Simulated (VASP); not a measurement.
Write the native input for VASP 6.6.1 that does the following.

* Task: single point
* Functional: r2SCAN
* Potentials or basis: VASP PAW PBE potentials, release 64 (Rb_sv, Si, Sc_sv)
* Cutoff: 550 eV
* k mesh: 7 × 7 × 7
* Occupations: fermi-dirac, width 0.1417 eV
* Spin: no spin polarisation
* Dipole correction: no
* Further INCAR settings: ALGO = Normal; EDIFF = 1e-06; NBANDS = 31

The system is RbSc3Si.

```
Rb Si Sc
1.0
     4.96164    0.00000    0.00000
     0.00000    4.96164    0.00000
     0.00000    0.00000    4.96164
Rb Si Sc
1 1 3
Direct
  0.00000 0.00000 0.00000
  0.50000 0.50000 0.50000
  0.00000 0.50000 0.50000
  0.50000 0.00000 0.50000
  0.50000 0.50000 0.00000
```

These files were run (other wordings do the same):

POSCAR

```
RbSc3Si
1.0
    4.9616390000      0.0000000000      0.0000000000
    0.0000000000      4.9616390000      0.0000000000
    0.0000000000      0.0000000000      4.9616390000
Rb Si Sc
1 1 3
Direct
    0.0000000000      0.0000000000      0.0000000000
    0.5000000000      0.5000000000      0.5000000000
    0.0000000000      0.5000000000      0.5000000000
    0.5000000000      0.0000000000      0.5000000000
    0.5000000000      0.5000000000      0.0000000000
```

INCAR.step1

```
SYSTEM = RbSc3Si
  PREC = Accurate
  ENCUT = 550
  ISMEAR = -1
  SIGMA = 0.1417
  LREAL = .FALSE.
  LASPH = .TRUE.
  NELM = 120
  NBANDS = 31
  GGA = PE
  ALGO = Normal
  EDIFF = 1E-5
  LWAVE = .TRUE.
  LCHARG = .FALSE.
  GGA_COMPAT = .FALSE.
```

INCAR.step2

```
SYSTEM = RbSc3Si
  PREC = Accurate
  ENCUT = 550
  EDIFF = 1E-6
  ISMEAR = -1
  SIGMA = 0.1417
  LREAL = .FALSE.
  LASPH = .TRUE.
  NELM = 120
  ALGO = Normal
  ISIF = 2
  LWAVE = .FALSE.
  LCHARG = .FALSE.
  METAGGA = R2SCAN
  LMIXTAU = .TRUE.
  NBANDS = 31
  ISTART = 1
  GGA_COMPAT = .FALSE.
```

KPOINTS

```
regular mesh
0
G
  7 7 7
  0 0 0
```

Potentials or basis: VASP PAW PBE potentials, release 64 (Rb_sv, Si, Sc_sv).

Launch:

```sh
$ cat potpaw_PBE.64/Rb_sv/POTCAR potpaw_PBE.64/Si/POTCAR potpaw_PBE.64/Sc_sv/POTCAR > POTCAR
$ cp INCAR.step1 INCAR
$ mpirun -np 1 vasp_std > vasp.out
$ cp INCAR.step2 INCAR
$ mpirun -np 1 vasp_std > vasp.out
```

It gave:

The pressure is 12.4 GPa and the band gap on the k mesh is zero (bands 23 and 24 overlap by 1.44 eV).

Caveat: the cell stands under pressure; the PAW data sets were made with another functional, which shifts forces and pressure a little.

Run time: 4 min on 1 thread of Intel(R) Xeon(R) Platinum 8259CL CPU @ 2.50GHz (Skylake/Cascade Lake), on a shared host, peak memory 0.3 GiB.
